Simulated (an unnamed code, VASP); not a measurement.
## One calculation of NbN, two programs

```
Nb N
1.0
     0.00000    2.19450    2.17256
     2.19450    0.00000    2.17256
     2.19450    2.19450    0.00000
Nb N
1 1
Direct
  0.50000 0.50000 0.50000
  0.00000 0.00000 0.00000
```

Change from the starting cell: zz strain of -1 %, PAW files.

Alike in both runs: task electric field gradients; functional LDA; k mesh 13 × 13 × 13; occupations fermi-dirac, width 0.08 eV; no spin polarisation.

|  | VASP | unnamed code |
| --- | --- | --- |
| version | VASP 6.6.1 | unnamed code |
| potentials or method | VASP PAW LDA potentials, release 64 (Nb_sv, N) | PAW with the unnamed code's default frozen-core files, scalar-relativistic |
| plane-wave cutoff (eV) | 520 | 420 |
| valence electrons in the cell | 18 | 18 |

The unnamed code gave:

```
pressure (GPa)                                                : -4.3
traceless stress, the component that is largest in VASP (GPa) : 4.36
size of Vzz on the site where it differs most (V/Å²)          : 19.1
```

Task: What did VASP give for the same quantities?

Result: Pressure (GPa): -4.3; traceless stress, the component that is largest in VASP (GPa): 4.37; size of Vzz on the site where it differs most (V/Å²): 19.9.

LDA's correlation is that of Perdew and Zunger in VASP and of Perdew and Wang (1992) in the unnamed code.

Cost of the runs:

- unnamed code: 2.8 s of wall time on 1 thread of an Intel Xeon 6975P-C (Granite Rapids), started by `dft run input.yaml --threads 1 --pin off --max-ram 3072MiB --backend cpu --events-out ev --progress --plain --runs-dir out`.

Each run was timed once on a shared host, so it is rough. A run may also have computed things that aren't shown. The unnamed code was a development build. These times show the scale of the cost.
